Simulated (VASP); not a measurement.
SnTe, 2 atoms in the cell. The structure is cubic, space group Fm-3m (No. 225). The conventional cell has a = 6.252 Å, b = 6.252 Å, c = 6.252 Å, α = 90.00°, β = 90.00°, γ = 90.00°. Sn (site symmetry m-3m) has 6 Te at 3.13 Å within 4.1 Å. Within 4.1 Å of Te (site symmetry m-3m) lie 6 Sn at 3.13 Å. 

```yaml
Program: VASP 6.6.1
Task: single point
Functional: PBE
Potentials_or_basis: VASP PAW PBE potentials, release 64 (Sn_d, Te)
Cutoff: 520 eV
k_mesh: 10 × 10 × 10
Occupations: gaussian, width 0.03 eV
Spin: no spin polarisation
Dipole_correction: no
Further_INCAR_settings: ALGO = Normal; EDIFF = 1e-07; NBANDS = 17
```

Potentials or basis: VASP PAW PBE potentials, release 64 (Sn_d, Te).

The run is started by

```console
$ cat potpaw_PBE.64/Sn_d/POTCAR potpaw_PBE.64/Te/POTCAR > POTCAR
$ mpirun -np 1 vasp_std > vasp.out
```

Hardware: 1 thread of Intel(R) Xeon(R) 6975P-C (Granite Rapids), with other jobs on the host.

Task: How long does it take, and how much memory?

Result: It took 27 s on 1 thread of Intel(R) Xeon(R) 6975P-C (Granite Rapids), with other jobs on the host, peak memory 0.22 GiB. Counts: scf iterations 15, k points 47.
